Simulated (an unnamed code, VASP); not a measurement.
Two plane-wave programs on SiC

```
Si C
1.0
     3.05924    0.00000    0.00000
    -1.52962    2.64938    0.00000
     0.00000    0.00000   15.01081
Si C
6 6
Direct
  0.33333 0.66667 0.83299
  0.66667 0.33333 0.33299
  0.66667 0.33333 0.66650
  0.33333 0.66667 0.16650
  0.00000 0.00000 0.49972
  0.00000 0.00000 0.99972
  0.00000 0.00000 0.87437
  0.00000 0.00000 0.37437
  0.33333 0.66667 0.70800
  0.66667 0.33333 0.20800
  0.66667 0.33333 0.54151
  0.33333 0.66667 0.04151
```

Alike in both runs: functional LDA; k mesh 12 × 12 × 2; occupations gaussian, width 0.02 eV; no spin polarisation.

The unnamed code relaxed the structure, and its values are those at the end. VASP's run is a single point on that final structure, the one shown.

```csv
,VASP,unnamed code
version,VASP 6.6.1,unnamed code
potentials or method,"VASP PAW LDA potentials, release 64 (Si, C)","scalar-relativistic, plane waves, PAW"
plane-wave cutoff (eV),520,600
valence electrons in the cell,48,48
```

|  | VASP | unnamed code | unnamed code less VASP |
| --- | --- | --- | --- |
| gap on the k mesh at the Fermi level (eV) | 1.97 | 1.98 | +0.011 |
| least direct gap on the mesh (eV) | 3.07 | 3.09 | +0.014 |
| pressure (GPa) | 0.4 | 0.0 | -0.41 |

The unnamed code warns that its potentials were made for another functional, while VASP's fit it. LDA's correlation is that of Perdew and Zunger in VASP and of Perdew and Wang (1992) in the unnamed code.

Time and hardware:

- unnamed code: 16 s of wall time on 8 threads of an Intel Xeon Platinum 8488C (Sapphire Rapids), started by `dft run input.yaml --threads 8 --pin off --max-ram 22528MiB --backend cpu --events-out ev --progress --plain --runs-dir out`.

Each run was timed once on a shared host, so it is rough. The unnamed code's time covers its whole relaxation, of 7 steps. The unnamed code was a development build. These times show the scale of the cost.
